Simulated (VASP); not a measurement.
# CaZn23S24 (a cell with a defect) in VASP: electric field gradients with PBE

Aim: the electric field gradients of CaZn23S24 (a cell with a defect) with PBE.

Program: VASP 6.6.1. These are calculated values, not measurements. Logs are shortened: lines on timing, memory, paths and dates and some standing lists are left out, and cuts for length are marked.

## 1. The cell of the first run

The cell holds a defect, 48 atoms: a = 7.616 Å, b = 7.616 Å, c = 18.679 Å, α = 90.00°, β = 90.00°, γ = 120.00°.

## 2. Electric field gradients, PBE

The input, INCAR:

```
PREC = Accurate ; ENCUT = 520
EDIFF = 1E-8 ; ISMEAR = -1
SIGMA = 0.01 ; LREAL = Auto
LASPH = True ; NELM = 100
ALGO = Normal ; ISIF = 2
LWAVE = False ; LCHARG = False
GGA = PE ; LEFG = True
NBANDS = 245
```

The input, KPOINTS:

```
regular mesh
0
Gamma
  3 3 1
```

The input, POSCAR:

```
CaZn23S24
1.0
    7.6159237572      0.0000000000      0.0000000000
   -3.8079618786      6.5955834470      0.0000000000
    0.0000000000      0.0000000000     18.6787437300
Zn Ca S
23 1 24
Direct
    0.1666666667      0.3333333333      0.8332648200
    0.1666666667      0.8333333333      0.8332648200
    0.6666666667      0.3333333333      0.8332648200
    0.6666666667      0.8333333333      0.8332648200
    0.3333333333      0.1666666667      0.3332648200
    0.3333333333      0.6666666667      0.3332648200
    0.8333333333      0.1666666667      0.3332648200
    0.8333333333      0.6666666667      0.3332648200
    0.3333333333      0.6666666667      0.6668637300
    0.8333333333      0.1666666667      0.6668637300
    0.8333333333      0.6666666667      0.6668637300
    0.1666666667      0.3333333333      0.1668637300
    0.1666666667      0.8333333333      0.1668637300
    0.6666666667      0.3333333333      0.1668637300
    0.6666666667      0.8333333333      0.1668637300
    0.0000000000      0.0000000000      0.4999412100
    0.0000000000      0.5000000000      0.4999412100
    0.5000000000      0.0000000000      0.4999412100
    0.5000000000      0.5000000000      0.4999412100
    0.0000000000      0.0000000000      0.9999412100
    0.0000000000      0.5000000000      0.9999412100
    0.5000000000      0.0000000000      0.9999412100
    0.5000000000      0.5000000000      0.9999412100
    0.3333333333      0.1666666667      0.6668637300
    0.1666666667      0.3333333333      0.9581155900
    0.1666666667      0.8333333333      0.9581155900
    0.6666666667      0.3333333333      0.9581155900
    0.6666666667      0.8333333333      0.9581155900
    0.3333333333      0.1666666667      0.4581155900
    0.3333333333      0.6666666667      0.4581155900
    0.8333333333      0.1666666667      0.4581155900
    0.8333333333      0.6666666667      0.4581155900
    0.3333333333      0.1666666667      0.7917082100
    0.3333333333      0.6666666667      0.7917082100
    0.8333333333      0.1666666667      0.7917082100
    0.8333333333      0.6666666667      0.7917082100
    0.1666666667      0.3333333333      0.2917082100
    0.1666666667      0.8333333333      0.2917082100
    0.6666666667      0.3333333333      0.2917082100
    0.6666666667      0.8333333333      0.2917082100
    0.0000000000      0.0000000000      0.6251074300
    0.0000000000      0.5000000000      0.6251074300
    0.5000000000      0.0000000000      0.6251074300
    0.5000000000      0.5000000000      0.6251074300
    0.0000000000      0.0000000000      0.1251074300
    0.0000000000      0.5000000000      0.1251074300
    0.5000000000      0.0000000000      0.1251074300
    0.5000000000      0.5000000000      0.1251074300
```

Potentials or basis: VASP PAW PBE potentials, release 64 (Zn, Ca_sv, S).

Started as:

```
$ cat potpaw_PBE.64/Zn/POTCAR potpaw_PBE.64/Ca_sv/POTCAR potpaw_PBE.64/S/POTCAR > POTCAR
$ mpirun -np 1 vasp_std > vasp.out
```

OUTCAR:

```text
PREC = Accurate
   ENCUT = 520
   EDIFF = 1E-8
   ISMEAR = -1
   LREAL = Auto
   LASPH = True
   NELM = 100
   ISIF = 2
   GGA = PE

 ion  position               nearest neighbor table
   1  0.167  0.333  0.833-  33 2.33  34 2.33  35 2.33  25 2.33
   2  0.167  0.833  0.833-  34 2.33  33 2.33  36 2.33  26 2.33
   3  0.667  0.333  0.833-  35 2.33  36 2.33  33 2.33  27 2.33
   4  0.667  0.833  0.833-  36 2.33  35 2.33  34 2.33  28 2.33
   5  0.333  0.167  0.333-  37 2.33  38 2.33  39 2.33  29 2.33
   6  0.333  0.667  0.333-  38 2.33  37 2.33  40 2.33  30 2.33
[... 40 lines left out ...]
  47  0.500  0.000  0.125-  14 2.33  13 2.33  15 2.33  22 2.34
  48  0.500  0.500  0.125-  15 2.33  12 2.33  14 2.33  23 2.34

  LATTYP: Found a hexagonal cell.
 ALAT       =     7.6159237572
 C/A-ratio  =     2.4525906936

  Lattice vectors:

 A1 = (   7.6159237572,   0.0000000000,   0.0000000000)
 A2 = (  -3.8079618786,   6.5955834470,   0.0000000000)
 A3 = (   0.0000000000,   0.0000000000,  18.6787437300)

Analysis of symmetry for initial positions (statically):
=====================================================================
 Subroutine PRICEL returns:
 Original cell was already a primitive cell.

 Routine SETGRP: Setting up the symmetry group for a
 hexagonal supercell.

 Subroutine GETGRP returns: Found  6 space group operations
 (whereof  2 operations were pure point group operations)
 out of a pool of 24 trial point group operations.

The static configuration has the point symmetry C_1h.
 The point group associated with its full space group is C_3v.

Analysis of symmetry for dynamics (positions and initial velocities):
=====================================================================
 Subroutine PRICEL returns:
 Original cell was already a primitive cell.

 Routine SETGRP: Setting up the symmetry group for a
 hexagonal supercell.

 Subroutine GETGRP returns: Found  6 space group operations
 (whereof  2 operations were pure point group operations)
 out of a pool of 24 trial point group operations.

The dynamic configuration has the point symmetry C_1h.
 The point group associated with its full space group is C_3v.

 Subroutine INISYM returns: Found  6 space group operations
 (whereof  2 operations are pure point group operations),
 and found     1 'primitive' translations

----------------------------------------------------------------------------------------

                                     Primitive cell

  volume of cell :     938.2606

  direct lattice vectors                    reciprocal lattice vectors
     7.615923757  0.000000000  0.000000000     0.131303835  0.075808305  0.000000000
    -3.807961879  6.595583447  0.000000000     0.000000000  0.151616610  0.000000000
     0.000000000  0.000000000 18.678743730     0.000000000  0.000000000  0.053536791

  length of vectors
     7.615923757  7.615923757 18.678743730     0.151616610  0.151616610  0.053536791

  position of ions in fractional coordinates (direct lattice)
     0.166666667  0.333333333  0.833264820
     0.166666667  0.833333333  0.833264820
     0.666666667  0.333333333  0.833264820
     0.666666667  0.833333333  0.833264820
     0.333333333  0.166666667  0.333264820
     0.333333333  0.666666667  0.333264820
[... 40 lines left out ...]
     0.500000000  0.000000000  0.125107430
     0.500000000  0.500000000  0.125107430

  ion indices of the primitive-cell ions
   primitive index   ion index
                 1           1
                 2           2
                 3           3
                 4           4
                 5           5
                 6           6
[... 90 lines left out ...]
   ENCUT  =  520.0 eV  38.22 Ry    6.18 a.u.  14.16 14.16 34.73*2*pi/ulx,y,z
   NELM   =    100;   NELMIN=  2; NELMDL= -5     # of ELM steps
   EDIFF  = 0.1E-07   stopping-criterion for ELM
   LREAL  =      T    real-space projection
   EDIFFG = 0.1E-06   stopping-criterion for IOM
   NSW    =      0    number of steps for IOM
   IBRION =     -1    ionic relax: 0-MD 1-quasi-New 2-CG
   NFREE  =      0    steps in history (QN), initial steepest desc. (CG)
   ISIF   =      2    stress and relaxation
   ISYM   =      2    0-nonsym 1-usesym 2-fastsym
   POTIM  = 0.5000    time-step for ionic-motion
   TEBEG  =    0.0;   TEEND  =   0.0 temperature during run
   PSTRESS=    0.0 pullay stress
   NELECT =     430.0000    total number of electrons
   NUPDOWN=      -1.0000    fix difference up-down
   EMIN   =  10.00;   EMAX   =-10.00  energy-range for DOS
   EFERMI =   0.00;   METHOD = LEGACY
   ISMEAR =    -1;   SIGMA  =   0.01  broadening in eV -4-tet -1-fermi 0-gaus
   EFERMI_NEDOS =   21; number of points for ismear=-14 and -15
   IALGO  =     38    algorithm
   IMIX   =      4    mixing-type and parameters
     AMIX     =   0.40;   BMIX     =  1.00
     AMIX_MAG =   1.60;   BMIX_MAG =  1.00
  volume/ion in A,a.u.               =      19.55       131.91
  Fermi-wavevector in a.u.,A,eV,Ry     =   1.262185  2.385185 21.675605  1.593112
  Thomas-Fermi vector in A             =   2.395606
   LORBIT       =      0    0 simple, 1 ext, 2 COOP (PROOUT), +10 PAW based schemes
   GGA     = PE    functional components
   LHFCALC =     F    Hartree Fock is set to
   AEXX    =    0.0000 exact exchange contribution
   IVDW    =     0    specifies the selected vdW correction
   LEPSILON=     F    determine dielectric tensor
   LRPA    =     F    only Hartree local field effects (RPA)
 non-spin polarized calculation
  energy-cutoff  :      520.00
  volume of cell :      938.26
 maximum number of plane-waves:     25356
 NGX is ok and might be reduce to    60

 number of electron     430.0000331 magnetization

 Free energy of the ion-electron system (eV)
  ---------------------------------------------------
  ext. energy  EPLUGINS =         0.00000000
  ---------------------------------------------------
  free energy    TOTEN  =      -164.63359646 eV

  energy without entropy =     -164.63359646  energy(sigma->0) =     -164.63359646

 E-fermi :   2.5509     XC(G=0):  -9.6736

 val. band max:        2.2261346700   @ k =   0.0000   0.0000   0.0000
 cond. band min:       4.4877925601   @ k =   0.0000   0.0000   0.0000
 fundamental gap:      2.2616578901
 Fermi energy:         2.5509129369

 k-point     1 :       0.0000    0.0000    0.0000
  band No.  band energies     occupation
      1     -35.6860      2.00000
      2     -17.1120      2.00000
      3     -17.1060      2.00000
      4     -17.1060      2.00000
      5     -10.9151      2.00000
      6     -10.7344      2.00000
[... 679 lines left out ...]
    226       6.6918      0.00000
    227       6.8435      0.00000
 [bands above 227 left out]

------------------------ aborting loop because EDIFF is reached ----------------------------------------

  FORCE on cell =-STRESS in cart. coord.  units (eV):
  Direction    XX          YY          ZZ          XY          YZ          ZX
  --------------------------------------------------------------------------------------
  -------------------------------------------------------------------------------------
  Total       26.1482430     26.1482430     25.7425022      0.0000000      0.0000000      0.0000000
  in kB       44.6508389     44.6508389     43.9579946      0.0000000      0.0000000      0.0000000
  external PRESSURE =      44.4198908 kB  Pullay stress =       0.0000000 kB

 VOLUME and BASIS-vectors are now :
 -----------------------------------------------------------------------------
  energy-cutoff  :      520.00
  volume of cell :      938.26
      direct lattice vectors                 reciprocal lattice vectors
     7.615923757  0.000000000  0.000000000     0.131303835  0.075808305  0.000000000
    -3.807961879  6.595583447  0.000000000     0.000000000  0.151616610  0.000000000
     0.000000000  0.000000000 18.678743730     0.000000000  0.000000000  0.053536791

 POSITION                                       TOTAL-FORCE (eV/Angst)
 -----------------------------------------------------------------------------------
      0.00000      2.19853     15.56434         0.036137     -0.020864      0.090935
     -1.90398      5.49632     15.56434         0.000000      0.041728      0.090935
      3.80796      2.19853     15.56434        -0.036137     -0.020864      0.090935
      1.90398      5.49632     15.56434         0.000000      0.000000      0.020361
      1.90398      1.09926      6.22497         0.000000      0.000000     -0.031515
     -0.00000      4.39706      6.22497        -0.001590     -0.000918      0.007118
[... 40 lines left out ...]
      3.80796      0.00000      2.33685         0.000208     -0.000120     -0.004491
      1.90398      3.29779      2.33685         0.000000      0.000241     -0.004491
 -----------------------------------------------------------------------------------
    total drift:                               -0.000008     -0.000002     -0.014163

  FREE ENERGIE OF THE ION-ELECTRON SYSTEM (eV)
  ---------------------------------------------------
  free  energy   TOTEN  =      -164.6335964611 eV

  energy  without entropy=     -164.6335964611  energy(sigma->0) =     -164.63359646

 Electric field gradients (V/A^2)
---------------------------------------------------------------------
 ion       V_xx      V_yy      V_zz      V_xy      V_xz      V_yz
---------------------------------------------------------------------
   1       0.333     0.448    -0.781     0.099    -0.991     0.572
   2       0.506     0.275    -0.781    -0.001    -0.000    -1.144
   3       0.333     0.448    -0.781    -0.100     0.991     0.572
   4       0.146     0.146    -0.292    -0.001    -0.000     0.000
   5      -0.814    -0.815     1.629    -0.001     0.000    -0.000
   6      -0.119    -0.095     0.214    -0.022     0.110     0.064
[... 40 lines left out ...]
  47      -1.088    -1.108     2.197    -0.017    -0.051     0.029
  48      -1.118    -1.079     2.197    -0.000     0.000    -0.059
---------------------------------------------------------------------

 Electric field gradients after diagonalization (V/A^2)
 (convention: |V_zz| > |V_xx| > |V_yy|)
----------------------------------------------------------------------
 ion       V_xx      V_yy      V_zz     asymmetry (V_yy - V_xx)/ V_zz
----------------------------------------------------------------------
   1       1.007     0.505    -1.513       0.332
   2       1.007     0.506    -1.513       0.331
   3       1.007     0.506    -1.513       0.331
   4       0.146     0.145    -0.292       0.004
   5      -0.815    -0.814     1.629       0.001
   6      -0.174    -0.082     0.256       0.358
[... 40 lines left out ...]
  47      -1.118    -1.080     2.198       0.018
  48      -1.118    -1.080     2.198       0.017
----------------------------------------------------------------------

           NMR quadrupolar parameters

 Cq : quadrupolar parameter    Cq=e*Q*V_zz/h
 eta: asymmetry parameters     (V_yy - V_xx)/ V_zz
 Q  : nuclear electric quadrupole moment in mb (millibarn)
----------------------------------------------------------------------
 ion       Cq(MHz)       eta       Q (mb)
----------------------------------------------------------------------
   1      -0.004       0.332       1.000
   2      -0.004       0.331       1.000
   3      -0.004       0.331       1.000
   4      -0.001       0.004       1.000
   5       0.004       0.001       1.000
   6       0.001       0.358       1.000
[... 40 lines left out ...]
  47       0.005       0.018       1.000
  48       0.005       0.017       1.000
----------------------------------------------------------------------
```

Wall time 25 min (1 thread of Intel Xeon 6975P-C (Granite Rapids), shared host); peak memory 1.2 GiB.

What came out:

```
Free energy                             : -164.6336 eV
Pressure                                : 4.4 GPa
Largest force                           : 3.346 eV/Å
Band gap on the k mesh                  : 2.26 eV
Largest electric field gradient by atom : Zn -1.5, -0.3, +1.6, +0.3, -2.3, +0.7, +0.6, -1.8 (each value once); Ca +0.5; S +1.5, +1.7, +1.6, -1.5, -93.7, -0.7, +0.4, +0.2, -96.6, +1.2, +2.2 (each value once) V/Å²
```

Forces on the atoms (eV/Å):
```
Zn   0.036 -0.021  0.091
Zn   0.000  0.042  0.091
Zn  -0.036 -0.021  0.091
Zn   0.000  0.000  0.020
Zn   0.000  0.000 -0.032
Zn  -0.002 -0.001  0.007
Zn   0.000  0.002  0.007
Zn   0.002 -0.001  0.007
Zn   0.123  0.071 -0.092
Zn   0.000 -0.142 -0.092
Zn  -0.123  0.071 -0.092
Zn  -0.002  0.001 -0.003
Zn   0.000 -0.003 -0.003
Zn   0.002  0.001 -0.003
Zn   0.000  0.000  0.001
Zn  -0.104 -0.060  0.052
Zn   0.000  0.000 -0.024
Zn   0.104 -0.060  0.052
Zn   0.000  0.120  0.052
Zn   0.009  0.005  0.006
Zn   0.000  0.000  0.014
Zn  -0.009  0.005  0.006
Zn   0.000 -0.010  0.006
Ca   0.000  0.000 -0.103
S   -0.024  0.014  0.010
S    0.000 -0.027  0.010
S    0.024  0.014  0.010
S    0.000  0.000 -0.012
S    0.000  0.000  0.018
S   -0.013 -0.008 -0.013
S    0.000  0.015 -0.013
S    0.013 -0.008 -0.013
S    0.000  0.000  3.346
S   -0.005 -0.003 -0.015
S    0.000  0.006 -0.015
S    0.005 -0.003 -0.015
S    0.002 -0.001 -0.007
S    0.000  0.003 -0.007
S   -0.002 -0.001 -0.007
S    0.000  0.000 -0.011
S   -2.679 -1.547 -1.109
S    0.000  0.000  0.011
S    2.679 -1.547 -1.109
S    0.000  3.094 -1.109
S    0.000  0.000 -0.004
S    0.000  0.000  0.007
S    0.000  0.000 -0.004
S    0.000  0.000 -0.004
```

Electric field gradients, principal values (V/Å²):
```tsv
atom	least	middle	greatest (by size)
1 Zn	0.505	1.007	-1.513
2 Zn	0.506	1.007	-1.513
3 Zn	0.506	1.007	-1.513
4 Zn	0.145	0.146	-0.292
5 Zn	-0.814	-0.815	1.629
6 Zn	-0.082	-0.174	0.256
7 Zn	-0.082	-0.174	0.256
8 Zn	-0.083	-0.173	0.256
9 Zn	1.092	1.187	-2.279
10 Zn	1.092	1.187	-2.279
11 Zn	1.091	1.188	-2.279
12 Zn	-0.288	-0.362	0.651
13 Zn	-0.287	-0.363	0.651
14 Zn	-0.287	-0.363	0.651
15 Zn	-0.275	-0.276	0.551
16 Zn	0.012	1.773	-1.785
17 Zn	-0.288	-0.289	0.577
18 Zn	0.011	1.773	-1.784
19 Zn	0.012	1.773	-1.785
20 Zn	0.000	-0.273	0.273
21 Zn	-0.145	-0.147	0.292
22 Zn	-0.001	-0.273	0.274
23 Zn	0.000	-0.273	0.273
24 Ca	-0.257	-0.262	0.519
25 S	-0.132	-1.353	1.486
26 S	-0.131	-1.354	1.485
27 S	-0.131	-1.354	1.485
28 S	-0.854	-0.855	1.708
29 S	-0.819	-0.820	1.639
30 S	0.173	1.288	-1.461
31 S	0.173	1.288	-1.461
32 S	0.172	1.288	-1.460
33 S	46.848	46.849	-93.697
34 S	0.094	0.574	-0.669
35 S	0.094	0.574	-0.669
36 S	0.094	0.574	-0.668
37 S	-0.118	-0.328	0.446
38 S	-0.118	-0.327	0.445
39 S	-0.118	-0.327	0.445
40 S	-0.077	-0.079	0.156
41 S	47.405	49.154	-96.559
42 S	-0.618	-0.619	1.237
43 S	47.404	49.154	-96.558
44 S	47.405	49.154	-96.559
45 S	-1.080	-1.118	2.198
46 S	-0.827	-0.828	1.655
47 S	-1.080	-1.118	2.198
48 S	-1.080	-1.118	2.198
```

Caveat: without QUAD_EFG the Cq values of the log hold for a quadrupole moment of 1 mb, not for the nuclei.
